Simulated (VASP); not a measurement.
# Ta8HN8 (a cell with a defect) in VASP: single point with PBE

Aim: the single point of Ta8HN8 (a cell with a defect) with PBE.

All numbers are computed with VASP 6.6.1; they aren't measurements. Logs are shortened: lines on timing, memory, paths and dates and some standing lists are left out, and cuts for length are marked.

## Step 1: The cell of the first run

The cell holds a defect, 17 atoms: a = 6.247 Å, b = 6.247 Å, c = 6.247 Å, α = 60.00°, β = 60.00°, γ = 60.00°.

## Step 2: Single point, PBE

INCAR

```
SYSTEM = Ta8HN8
ALGO = Normal
EDIFF = 1E-7
ENCUT = 520
GGA = PE
ISIF = 2
ISMEAR = 0
LASPH = .TRUE.
LCHARG = .FALSE.
LREAL = Auto
LWAVE = .FALSE.
NBANDS = 78
NELM = 60
PREC = Accurate
SIGMA = 0.1
```

KPOINTS

```
k-points
0
G
  5 5 5
  0 0 0
```

POSCAR

```
Ta8HN8
1.0
    0.0000000000      4.4172695543     -4.4172695543
    4.4172695543      4.4172695543      0.0000000000
    4.4172695543      0.0000000000     -4.4172695543
Ta N H
8 8 1
Direct
    0.2732379098      0.7327643152      0.2327835074
    0.2304295646      0.2322012473      0.2732349668
    0.7275060896      0.7327681637      0.2327869032
    0.7331256244      0.2611847626      0.2388678090
    0.2304329603      0.7732130580      0.7322189557
    0.2369422982      0.2343468034      0.7343694923
    0.7331208703      0.7388535972      0.7612036030
    0.7606274552      0.2343430681      0.7343619084
   -0.0160980667     -0.0176900004      0.4823306511
   -0.0118028794      0.5276536719      0.4622474302
    0.5177503822     -0.0176821901      0.4823337072
    0.4804964863      0.4832153605      0.5220776028
   -0.0118023135     -0.0377712969      1.0276701352
    0.0215851668      0.4892213331      0.9892392679
    0.4804952412      0.0220600076      0.9832377098
    0.4662531853      0.4892178241      0.9892391547
    0.8734411501      0.3596943724      0.8597061948
```

Potentials or basis: VASP PAW PBE potentials, release 64 (Ta_pv, N, H).

Run with:

```console
$ cat potpaw_PBE.64/Ta_pv/POTCAR potpaw_PBE.64/N/POTCAR potpaw_PBE.64/H/POTCAR > POTCAR
$ mpirun -np 1 vasp_std > vasp.out
```

OUTCAR:

```text
SYSTEM = Ta8HN8
   EDIFF = 1E-7
   ENCUT = 520
   GGA = PE
   ISIF = 2
   ISMEAR = 0
   LASPH = .TRUE.
   LREAL = Auto
   NELM = 60
   PREC = Accurate

 ion  position               nearest neighbor table
   1  0.273  0.733  0.233-  16 2.17  10 2.18  13 2.18  12 2.21  15 2.21   9 2.22   3 2.84   7 2.91
                             4 2.91   5 3.12   2 3.12   6 3.13   6 3.13   2 3.15   5 3.15   4 3.34
   2  0.230  0.232  0.273-  10 2.17  16 2.19  14 2.19   9 2.21  11 2.21  15 2.22   5 2.87   6 2.91
                             8 2.91   3 3.12   1 3.12   4 3.13   4 3.13   1 3.15   3 3.15   8 3.34
   3  0.728  0.733  0.233-  14 2.17  10 2.18  13 2.18  15 2.21  12 2.21  11 2.22   1 2.84   4 2.91
                             7 2.91   5 3.12   2 3.12   8 3.13   8 3.13   2 3.15   5 3.15   7 3.34
   4  0.733  0.261  0.239-  17 1.94   9 2.19  11 2.19  12 2.24  13 2.27  14 2.29  16 2.29   3 2.91
                             1 2.91   7 2.98   8 3.10   6 3.10   2 3.13   2 3.13   6 3.15   8 3.15
   5  0.230  0.773  0.732-  13 2.17  14 2.19  16 2.19   9 2.21  11 2.21  12 2.22   2 2.87   6 2.91
                             8 2.91   3 3.12   1 3.12   7 3.13   7 3.13   1 3.15   3 3.15   8 3.34
   6  0.237  0.234  0.734-  17 1.85  15 2.19  12 2.19  11 2.23  14 2.27  13 2.31  10 2.31   2 2.91
                             5 2.91   8 2.98   7 3.10   4 3.10   1 3.13   1 3.13   4 3.15   7 3.15
   7  0.733  0.739  0.761-  17 1.94   9 2.19  11 2.19  15 2.24  10 2.27  14 2.29  16 2.29   1 2.91
                             3 2.91   4 2.98   8 3.10   6 3.10   5 3.13   5 3.13   6 3.15   8 3.15
   8  0.761  0.234  0.734-  17 1.85  12 2.19  15 2.19   9 2.23  16 2.27  13 2.31  10 2.31   2 2.91
                             5 2.91   6 2.98   7 3.10   4 3.10   3 3.13   3 3.13   4 3.15   7 3.15
   9  0.984  0.982  0.482-   7 2.19   4 2.19   2 2.21   5 2.21   1 2.22   8 2.23
  10  0.988  0.528  0.462-   2 2.17   3 2.18   1 2.18   7 2.27   6 2.31   8 2.31
  11  0.518  0.982  0.482-   7 2.19   4 2.19   2 2.21   5 2.21   3 2.22   6 2.23
  12  0.480  0.483  0.522-   8 2.19   6 2.19   1 2.21   3 2.21   5 2.22   4 2.24
  13  0.988  0.962  0.028-   5 2.17   3 2.18   1 2.18   4 2.27   6 2.31   8 2.31
  14  0.022  0.489  0.989-   3 2.17   5 2.19   2 2.19   6 2.27   4 2.29   7 2.29
  15  0.480  0.022  0.983-   8 2.19   6 2.19   1 2.21   3 2.21   2 2.22   7 2.24
  16  0.466  0.489  0.989-   1 2.17   2 2.19   5 2.19   8 2.27   4 2.29   7 2.29
  17  0.873  0.360  0.860-   6 1.85   8 1.85   7 1.94   4 1.94

  LATTYP: Found a face centered cubic cell.
 ALAT       =     8.8345391086

  Lattice vectors:

 A1 = (   0.0000000000,   4.4172695543,  -4.4172695543)
 A2 = (   4.4172695543,   4.4172695543,   0.0000000000)
 A3 = (   4.4172695543,   0.0000000000,  -4.4172695543)

Analysis of symmetry for initial positions (statically):
=====================================================================
 Subroutine PRICEL returns:
 Original cell was already a primitive cell.

 Routine SETGRP: Setting up the symmetry group for a
 face centered cubic supercell.

 Subroutine GETGRP returns: Found  1 space group operations
 (whereof  1 operations were pure point group operations)
 out of a pool of 48 trial point group operations.

[... 162 lines left out ...]
   IMIX   =      4    mixing-type and parameters
     AMIX     =   0.40;   BMIX     =  1.00
     AMIX_MAG =   1.60;   BMIX_MAG =  1.00
  volume/ion in A,a.u.               =      10.14        68.43
  Fermi-wavevector in a.u.,A,eV,Ry     =   1.486304  2.808706 30.056604  2.209098
  Thomas-Fermi vector in A             =   2.599607
   LORBIT       =      0    0 simple, 1 ext, 2 COOP (PROOUT), +10 PAW based schemes
   GGA     = PE    functional components
   LHFCALC =     F    Hartree Fock is set to
   AEXX    =    0.0000 exact exchange contribution
   IVDW    =     0    specifies the selected vdW correction
   LEPSILON=     F    determine dielectric tensor
   LRPA    =     F    only Hartree local field effects (RPA)
 non-spin polarized calculation
 Gauss-broadening in eV      SIGMA  =   0.10
  energy-cutoff  :      520.00
  volume of cell :      172.38
 maximum number of plane-waves:      4675
   NGX = 23   NGY = 23   NGZ = 23

 number of electron     129.0000002 magnetization

 Free energy of the ion-electron system (eV)
  ---------------------------------------------------
  ext. energy  EPLUGINS =         0.00000000
  ---------------------------------------------------
  free energy    TOTEN  =      -177.13969773 eV

  energy without entropy =     -177.12438067  energy(sigma->0) =     -177.13203920

 E-fermi :   9.1106     XC(G=0): -13.4088

 val. band max:        9.0988086650   @ k =   0.4000   0.0000   0.4000
 cond. band min:       9.1333593971   @ k =   0.0000   0.4000   0.4000
 fundamental gap:      0.0345507321
 Fermi energy:         9.1106065080

 k-point     1 :       0.0000    0.0000    0.0000
  band No.  band energies     occupation
      1     -27.3088      2.00000
      2     -27.2342      2.00000
      3     -27.2259      2.00000
      4     -27.2136      2.00000
      5     -27.1174      2.00000
      6     -27.1030      2.00000
[... 1885 lines left out ...]
     75      11.4181      0.00000
     76      11.5565      0.00000

 [... further k-points ...]

 [bands above 76 left out]

------------------------ aborting loop because EDIFF is reached ----------------------------------------

  FORCE on cell =-STRESS in cart. coord.  units (eV):
  Direction    XX          YY          ZZ          XY          YZ          ZX
  --------------------------------------------------------------------------------------
  -------------------------------------------------------------------------------------
  Total        3.7553081      8.2160132      8.2152248     -0.0007997      0.2645389      0.0008192
  in kB       34.9031366     76.3624777     76.3551492     -0.0074331      2.4587166      0.0076142
  external PRESSURE =      62.5402545 kB  Pullay stress =       0.0000000 kB

 VOLUME and BASIS-vectors are now :
 -----------------------------------------------------------------------------
  energy-cutoff  :      520.00
  volume of cell :      172.38
      direct lattice vectors                 reciprocal lattice vectors
     0.000000000  4.417269554 -4.417269554    -0.113192096  0.113192096 -0.113192096
     4.417269554  4.417269554  0.000000000     0.113192096  0.113192096  0.113192096
     4.417269554  0.000000000 -4.417269554     0.113192096 -0.113192096 -0.113192096

 POSITION                                       TOTAL-FORCE (eV/Angst)
 -----------------------------------------------------------------------------------
      4.26508      4.44378     -2.23523        -0.001811      0.006131     -0.006046
      2.23265      2.04357     -2.22482        -0.041921     -0.021292     -0.021594
      4.26512      6.45043     -4.24187        -0.002363     -0.006379      0.006176
      2.20887      4.39214     -4.29356        -0.021022      0.024326      0.025575
      6.64990      4.43337     -4.25229        -0.041970      0.021608      0.021337
      4.27908      2.08181     -4.29055        -0.003921     -0.025940      0.026087
[... 9 lines left out ...]
      6.53074      4.22057     -6.42930         0.012510     -0.033510      0.033525
      5.38642      5.44709     -7.65578         0.248763      0.000038     -0.000196
 -----------------------------------------------------------------------------------
    total drift:                               -0.005631     -0.001322      0.001402

  FREE ENERGIE OF THE ION-ELECTRON SYSTEM (eV)
  ---------------------------------------------------
  free  energy   TOTEN  =      -177.1396977250 eV

  energy  without entropy=     -177.1243806657  energy(sigma->0) =     -177.13203920
```

Run time: 38 min. Hardware: 1 thread of Intel Xeon Platinum 8488C (Sapphire Rapids), shared host; peak memory 0.66 GiB.

Results:

- Free energy: -177.1397 eV
- Pressure: 6.3 GPa
- Largest force: 0.249 eV/Å
- Band gap on the k mesh: zero (an odd number of electrons rules out a gap without spin polarisation)

Forces on the atoms (eV/Å):
```
Ta  -0.002  0.006 -0.006
Ta  -0.042 -0.021 -0.022
Ta  -0.002 -0.006  0.006
Ta  -0.021  0.024  0.026
Ta  -0.042  0.022  0.021
Ta  -0.004 -0.026  0.026
Ta  -0.021 -0.026 -0.024
Ta  -0.003  0.026 -0.026
N    0.009 -0.025  0.025
N   -0.035 -0.020 -0.021
N    0.010  0.026 -0.026
N   -0.043 -0.008 -0.008
N   -0.034  0.021  0.020
N    0.013  0.034 -0.034
N   -0.043  0.008  0.008
N    0.013 -0.034  0.034
H    0.249  0.000  0.000
```

Stress tensor (GPa, compression positive):
```
3.49 0.00 0.00
0.00 7.64 0.25
0.00 0.25 7.64
```

Caveat: spin-orbit coupling is left out, which moves the levels of the heavy elements; an odd number of electrons without spin polarisation forces a metal; a magnetic or distorted state may lie lower.

The gap in the log of VASP goes by the Fermi energy; the results here count the filled bands.